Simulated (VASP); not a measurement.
Wanted: the native input for a VASP 6.6.1 run.

* Task: relaxation of cell and atoms
* Functional: PBE
* Potentials or basis: VASP PAW PBE potentials, release 64 (Nb_sv, W_sv)
* Cutoff: 600 eV
* k mesh: 8 × 8 × 8
* Occupations: gaussian, width 0.1 eV
* Spin: no spin polarisation
* Dipole correction: no
* Further INCAR settings: ALGO = Normal; EDIFF = 1e-06; IBRION = 2; EDIFFG = -0.04; NSW = 90; ISIF = 3

The structure of NbW2 lies in POSCAR:

```
NbW2
1.0
   -1.6759547065      1.6759547065      4.1113263894
    1.6759547065     -1.6759547065      4.1113263894
    1.6759547065      1.6759547065     -4.1113263894
Nb W
1 2
Direct
    0.0000000000      0.0000000000      0.0000000000
    0.6650000000      0.6650000000      0.0000000000
    0.3350000000      0.3350000000      0.0000000000
```

The input as run:

INCAR

```
SYSTEM = NbW2
PREC = Accurate
ENCUT = 600
EDIFF = 1E-6
ISMEAR = 0
SIGMA = 0.1
LREAL = .FALSE.
LASPH = .TRUE.
NELM = 80
ALGO = Normal
ISIF = 3
LWAVE = .FALSE.
LCHARG = .FALSE.
GGA = PE
IBRION = 2
NSW = 90
EDIFFG = -0.04
```

KPOINTS

```
regular mesh
0
G
  8 8 8
  0 0 0
```

Potentials or basis: VASP PAW PBE potentials, release 64 (Nb_sv, W_sv).

Command:

```sh
$ cat potpaw_PBE.64/Nb_sv/POTCAR potpaw_PBE.64/W_sv/POTCAR > POTCAR
$ mpirun -np 1 vasp_std > vasp.out
```

Results of the run:

| Quantity | Value |
| --- | --- |
| Relaxed volume | 16.71 Å³/atom |
| Relaxed cell | a = 5.350 Å, b = 5.350 Å, c = 5.350 Å, α = 144.99°, β = 144.99°, γ = 50.34° |
| Space group after relaxing (to 0.1 Å) | I4/mmm (No. 139) |
| Pressure after relaxing | 0.1 GPa |
| Largest force after relaxing | 0.004 eV/Å |
| Band gap on the k mesh | zero (an odd number of electrons rules out a gap without spin polarisation) |

Caveat: spin-orbit coupling is left out, which moves the levels of the heavy elements.

It took 15 min on 1 thread of AMD EPYC 9R45 96-Core Processor (Zen 5), on a shared host, peak memory 0.27 GiB.
